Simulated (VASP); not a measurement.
## CuO: single point with BLYP

The system is CuO.

```xyz
4
Lattice="2.2940 -1.6764 0.0000 2.2940 1.6764 0.0000 -0.8327 0.0000 4.9546" Properties=species:S:1:pos:R:3 pbc="T T T"
Cu    0.7307   -0.8382    2.4773
Cu    1.1470    0.8382    0.0000
O     1.6695    0.2736    3.7160
O     2.0859   -0.2736    1.2387
```

- Program: VASP 6.6.1
- Task: single point
- Functional: BLYP
- Potentials or basis: VASP PAW PBE potentials, release 64 (Cu_sv_GW, O)
- Cutoff: 820 eV
- k mesh: 10 × 10 × 5
- Occupations: fermi-dirac, width 0.05 eV
- Spin: no spin polarisation

```yaml
Pressure: 26.5 GPa
Largest_force: 0.028 eV/Å
Band_gap_on_the_k_mesh: zero (bands 25 and 26 overlap by 0.59 eV)
```

Forces in eV/Å, atoms in the order of the input:
```
Cu   0.000  0.000  0.000
Cu   0.000  0.000  0.000
O    0.000  0.028  0.000
O    0.000 -0.028  0.000
```

Stress tensor (GPa, compression positive):
```
26.80  0.00 -3.13
 0.00 24.00  0.00
-3.13  0.00 28.56
```

Levels at points of the mesh, in eV from the Fermi level:
| k point | band 23 | band 24 | band 25 | band 26 | band 27 | band 28 |
| --- | --- | --- | --- | --- | --- | --- |
| (0.00, 0.00, 0.00) | -2.43 | -1.88 | 0.20 | 0.99 | 2.08 | 6.36 |
| (0.50, 0.00, 0.00) | -1.72 | -1.59 | 0.01 | 0.24 | 4.94 | 6.71 |
| (0.50, 0.50, 0.00) | -1.73 | -1.40 | -0.77 | 1.12 | 3.35 | 7.36 |

Run time: 3.8 min on 1 thread of Intel(R) Xeon(R) Platinum 8488C (Sapphire Rapids), with other jobs on the host, peak memory 0.44 GiB.

Caveat: the cell stands under pressure; the PAW data sets were made with another functional, which shifts forces and pressure a little; semilocal functionals often make such compounds metallic where correlation or magnetic order opens a gap, which also shifts bond lengths. With open d or f shells a metallic result of BLYP can be an artefact of self-interaction; +U or a hybrid may open a gap.
